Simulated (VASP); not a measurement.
The system is Si3Ge.

```xyz
4
Lattice="0.0000 3.4972 3.4972 3.4972 0.0000 3.4972 3.4972 3.4972 0.0000" Properties=species:S:1:pos:R:3 pbc="T T T"
Si    1.7486    1.7486    1.7486
Si    5.2458    5.2458    5.2458
Si    3.4972    3.4972    3.4972
Ge    0.0000    0.0000    0.0000
```

The cell was generated, and may not be a known phase.

| Property | Result |
| --- | --- |
| Program | VASP 6.6.1 |
| Task | relaxation of cell and atoms |
| Functional | PBE |
| Potentials or basis | VASP PAW PBE potentials, release 64 (Si, Ge_d) |
| Cutoff | 500 eV |
| k mesh | 5 × 5 × 5 |
| Occupations | gaussian, width 0.2 eV |
| Spin | no spin polarisation |

At the start: pressure -13.0 GPa; volume 21.39 Å³/atom.

**Question.** How do energy, volume and symmetry change on relaxing?

**Answer.** Over 3 steps the energy falls by 327.7 meV/atom and the volume is 15.69 Å³/atom (-26.6 %); space group Fm-3m (No. 225, to 0.1 Å) before and after.

The path:
| step | energy change (eV) | largest force (eV/Å) | pressure (GPa) | volume (Å³) |
| --- | --- | --- | --- | --- |
| 1 | 0.0000 | 0.0000 | -12.99 | 85.55 |
| 2 | -1.2659 | 0.0000 | -4.25 | 65.83 |
| 3 | -1.3109 | 0.0000 | -0.33 | 62.77 |

Final structure:
```yaml
crystal:
  lattice:
    - [0.00000, 3.15428, 3.15428]
    - [3.15428, 0.00000, 3.15428]
    - [3.15428, 3.15428, 0.00000]
  atoms:
    - { symbol: Si, position: [0.25000, 0.25000, 0.25000] }
    - { symbol: Si, position: [0.75000, 0.75000, 0.75000] }
    - { symbol: Si, position: [0.50000, 0.50000, 0.50000] }
    - { symbol: Ge, position: [0.00000, 0.00000, 0.00000] }
```

Caveat: the volume moved by over 15 % at a fixed basis, so the end points are rough; the highest band is partly filled, so the run has too few bands.

Run time: the PBE cell relaxation behind this (4 atoms in its input) needed 44 s on one MPI rank of Intel Xeon 8481C. Launch command: `mpirun -np 1 vasp_std > vasp.out`. The host was shared, so the time is rough.
